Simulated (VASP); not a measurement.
A run of VASP 6.6.1:

The input POSCAR:

```
Cd
1.0
    1.6837500000      0.9710730000      2.4423490000
   -1.6213400000      0.9612020000      2.4051170000
    0.0226560000     -1.7938930000      2.3712800000
Cd
1
Direct
    0.0056600000     -0.0002470000     -0.0033360000
```

INCAR.step1

```
SYSTEM = Cd
PREC = Accurate
ENCUT = 520
EDIFF = 1E-5
ISMEAR = 1
SIGMA = 0.1
LREAL = .FALSE.
LASPH = .TRUE.
NELM = 150
ALGO = Normal
ISIF = 2
LWAVE = .TRUE.
MAGMOM = 0 0 0
LORBIT = 11
LSORBIT = .TRUE.
GGA_COMPAT = .FALSE.
LORBMOM = .TRUE.
GGA = PE
NBANDS = 23
KPAR = 4
```

File INCAR.step2:

```
SYSTEM = Cd
PREC = Accurate
ENCUT = 520
EDIFF = 1E-6
ISMEAR = 1
SIGMA = 0.1
LREAL = .FALSE.
LASPH = .TRUE.
NELM = 150
ALGO = Normal
ISIF = 2
LWAVE = .FALSE.
LCHARG = .TRUE.
MAGMOM = 0 0 0
LORBIT = 11
LSORBIT = .TRUE.
GGA_COMPAT = .FALSE.
LORBMOM = .TRUE.
METAGGA = R2SCAN
LHFCALC = .TRUE.
AEXX = 0.1
LMIXTAU = .TRUE.
PRECFOCK = Normal
LVHAR = .TRUE.
ISTART = 1
NBANDS = 23
KPAR = 4
```

File KPOINTS:

```
regular mesh
0
G
  5 5 5
  0 0 0
```

Potentials or basis: VASP PAW PBE potentials, release 64 (Cd).

Launch:

```console
$ cat potpaw_PBE.64/Cd/POTCAR > POTCAR
$ cp INCAR.step1 INCAR
$ mpirun -np 4 vasp_ncl > vasp.out
$ cp INCAR.step2 INCAR
$ mpirun -np 4 vasp_ncl > vasp.out
```

Hardware: 4 MPI ranks on Intel(R) Xeon(R) Platinum 8259CL CPU @ 2.50GHz (Skylake/Cascade Lake), on a shared host.

Task: How long does it take, and how much memory?

Result: Run time: 27 min on 4 MPI ranks on Intel(R) Xeon(R) Platinum 8259CL CPU @ 2.50GHz (Skylake/Cascade Lake), with other jobs on the host, peak memory 0.26 GiB a rank. Counts: k points 63.
